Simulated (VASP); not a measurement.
## K: single point with PBE

Crystal: K.

```
K
1.0
    -2.05168    2.24074    7.70358
     2.72609   -2.24074    7.88867
     2.05168    2.24074   -7.70358
K
2
Direct
  0.25616 0.73065 0.47449
  0.49384 0.51935 0.02551
```

This cell differs from its parent crystal: strained and its atoms moved.

| Property | Result |
| --- | --- |
| Program | VASP 6.6.1 |
| Task | single point |
| Functional | PBE |
| Potentials or basis | VASP PAW PBE potentials, release 64 (K_sv) |
| Cutoff | 520 eV |
| k mesh | 12 × 12 × 12 |
| Occupations | gaussian, width 0.1 eV |
| Spin | no spin polarisation |

The pressure is -0.1 GPa and the largest force is 0.099 eV/Å. The band gap on the k mesh is zero (bands 9 and 10 overlap by 2.50 eV).

Forces in eV/Å, atoms in the order of the input:
```
K    0.057  0.000 -0.081
K   -0.057  0.000  0.081
```

Stress tensor (GPa, compression positive):
```
-0.40  0.00 -0.19
 0.00 -0.18  0.00
-0.19  0.00  0.15
```

Levels at points of the mesh, in eV from the Fermi level:
| k point | band 7 | band 8 | band 9 | band 10 | band 11 | band 12 |
| --- | --- | --- | --- | --- | --- | --- |
| (0.00, 0.00, 0.00) | -15.76 | -15.76 | -2.00 | 0.46 | 0.61 | 2.98 |
| (0.50, 0.00, 0.00) | -15.77 | -15.76 | 0.02 | 0.20 | 1.08 | 1.30 |
| (0.00, 0.50, 0.00) | -15.76 | -15.76 | -0.35 | -0.03 | 1.11 | 1.36 |
| (0.50, 0.50, 0.00) | -15.78 | -15.77 | 1.25 | 1.32 | 1.67 | 1.78 |
| (0.50, 0.00, 0.50) | -15.77 | -15.76 | -0.12 | 0.06 | 0.76 | 0.86 |
| (0.50, 0.50, 0.50) | -15.77 | -15.76 | -1.37 | -1.25 | 2.38 | 2.63 |

Run time: 99 min on 1 thread of Intel(R) Xeon(R) Platinum 8259CL CPU @ 2.50GHz (Skylake/Cascade Lake), on a shared host, peak memory 1.3 GiB.

Caveat: the cell differs from its parent crystal (strained and its atoms moved).
